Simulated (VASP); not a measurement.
Input of a VASP 6.6.1 run:

The input INCAR:

```
SYSTEM = SnO
ALGO = Normal
EDIFF = 1E-6
ENCUT = 600
GGA = PS
GGA_COMPAT = .FALSE.
ISIF = 2
ISMEAR = 0
IVDW = 12
LASPH = .TRUE.
LCHARG = .TRUE.
LELF = .TRUE.
LREAL = .FALSE.
LVHAR = .TRUE.
LWAVE = .FALSE.
NBANDS = 28
NELM = 120
PREC = Accurate
SIGMA = 0.05
```

Contents of KPOINTS:

```
k-points
0
G
  8 6 6
  0 0 0
```

The input POSCAR:

```
SnO
1.0
    3.3550050000      0.0000000000      0.0000000000
    0.0000000000      5.6741040000      0.0000000000
    0.0000000000      0.0000000000      4.2219700000
Sn O
2 2
Direct
    0.0000000000      0.2319090000      0.5131440000
    0.5000000000      0.7680910000      0.0131440000
    0.0000000000      0.8912500000      0.6658001237
    0.5000000000      0.1087500000      0.2368570000
```

Potentials or basis: VASP PAW PBE potentials, release 64 (Sn_d, O).

The run is started by

```sh
$ cat potpaw_PBE.64/Sn_d/POTCAR potpaw_PBE.64/O/POTCAR > POTCAR
$ mpirun -np 1 vasp_std > vasp.out
```

**Question.** What does it give for the pressure?

**Answer.** -5.6 GPa.

**Question.** What does it give for the dispersion energy per atom?

**Answer.** -0.187 eV.

Forces on the atoms (eV/Å):
```
Sn   0.000  0.066 -0.437
Sn   0.000  0.907 -0.956
O    0.000 -1.071  1.870
O    0.000  0.098 -0.476
```

Caveat: the cell differs from its parent crystal (atom 3 (O) moved by (+0.000, -0.300) A along [1 1 0] and z); the cell stands under tension; the PAW data sets were made with another functional, which shifts forces and pressure a little.

Time and hardware: the PBEsol+D3(BJ) single point behind this (4 atoms in its input) took 5.5 min on one MPI rank of virtual AMD Turin. The host was shared with other jobs.
